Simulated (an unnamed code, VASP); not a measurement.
Two plane-wave programs on Ti2O

```
Ti O
1.0
     2.91940    0.00000    0.00000
    -1.45970    2.52827    0.00000
     0.00000    0.00000    4.71300
Ti O
2 1
Direct
  0.66667 0.33333 0.27874
  0.33333 0.66667 0.72126
  0.00000 0.00000 0.00000
```

Alike in both runs: task single point; functional r2SCAN; k mesh 6 × 6 × 4; occupations gaussian, width 0.1 eV; no spin polarisation.

|  | VASP | unnamed code |
| --- | --- | --- |
| version | VASP 6.6.1 | unnamed code |
| potentials or method | VASP PAW PBE potentials, release 64 (Ti_sv, O_h) | scalar-relativistic, plane waves, PAW |
| plane-wave cutoff (eV) | 1480 | 500 |
| valence electrons in the cell | 30 | 30 |

|  | VASP | unnamed code | unnamed code less VASP |
| --- | --- | --- | --- |
| gap on the k mesh at the Fermi level (eV) | none | none | - |
| pressure (GPa) | 10.3 | 9.1 | -1.16 |
| traceless stress, the component that is largest in VASP (GPa) | 4.84 | 4.76 | -0.079 |
| rms of the force components (eV/Å) | 0.423 | 0.442 | +0.0188 |

VASP's potentials were made for PBE, not for r2SCAN. Atom by atom the forces differ by 0.019 eV/Å (rms over components). A gap of «none» marks a metal or a gap that the smearing closes. With one functional, cell and mesh, what is left measures potentials, basis and numerics.

The k mesh is coarse, so the values compare programs but aren't converged.

How long it took:

- unnamed code: 6.8 s of wall time on 1 thread of an Intel Xeon at 2.5 GHz (Skylake/Cascade Lake), started by `dft run input.yaml --threads 1 --pin off --max-ram 2560MiB --backend cpu --events-out ev --progress --plain --runs-dir out`.

Each time is that of a single run on a shared host, so it is rough. A run may also have computed things that aren't shown. The unnamed code was a development build. These times show the scale of the cost.
